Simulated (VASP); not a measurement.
Input of a VASP 6.6.1 run:

The input POSCAR:

```
SiC2
1.0
    2.9301444329      0.0000000000      0.0000000000
   -1.4650722165      2.5375795157      0.0000000000
    0.0000000000      0.0000000000      7.1754822680
C Si
4 2
Direct
    0.0000000000      0.0000000000     -0.0197225661
    0.6666666667      0.3333333333      0.6910395341
    0.3333333333      0.6666666667      0.3353027124
    0.6666666667      0.3333333333      0.9057115667
    0.3333333333      0.6666666667      0.5953175209
    0.0000000000      0.0000000000      0.2423512318
```

INCAR.step1

```
PREC = Accurate
ENCUT = 520
ISMEAR = -1
SIGMA = 0.02
LREAL = False
LASPH = True
NELM = 80
NBANDS = 21
GGA = PE
ALGO = Normal
EDIFF = 1E-4
LWAVE = True
LCHARG = False
```

The input INCAR.step2:

```
PREC = Accurate
ENCUT = 520
EDIFF = 1E-6
ISMEAR = -1
SIGMA = 0.02
LREAL = False
LASPH = True
NELM = 80
ALGO = Normal
ISIF = 2
LWAVE = False
LCHARG = False
METAGGA = R2SCAN
LMIXTAU = True
NBANDS = 21
ISTART = 1
```

File KPOINTS:

```
Automatic mesh
0
Gamma
  12 12 4
```

Potentials or basis: VASP PAW PBE potentials, release 64 (C, Si).

Launch:

```console
$ cat potpaw_PBE.64/C/POTCAR potpaw_PBE.64/Si/POTCAR > POTCAR
$ cp INCAR.step1 INCAR
$ mpirun -np 1 vasp_std > vasp.out
$ cp INCAR.step2 INCAR
$ mpirun -np 1 vasp_std > vasp.out
```

(1) Estimate the largest force.

(2) What does it give for the band gap on the k mesh?

(3) Predict the pressure.

## Answers

(1) 0.070 eV/Å.

(2) 1.64 eV (least direct gap 3.20 eV).

(3) -0.1 GPa.

Caveat: the PAW data sets were made with another functional, which shifts forces and pressure a little.

A run of the r2SCAN single point behind this (6 atoms in its input) needed 2.7 min on one MPI rank of Intel Xeon Platinum 8488C (Sapphire Rapids). The host was shared with other jobs.
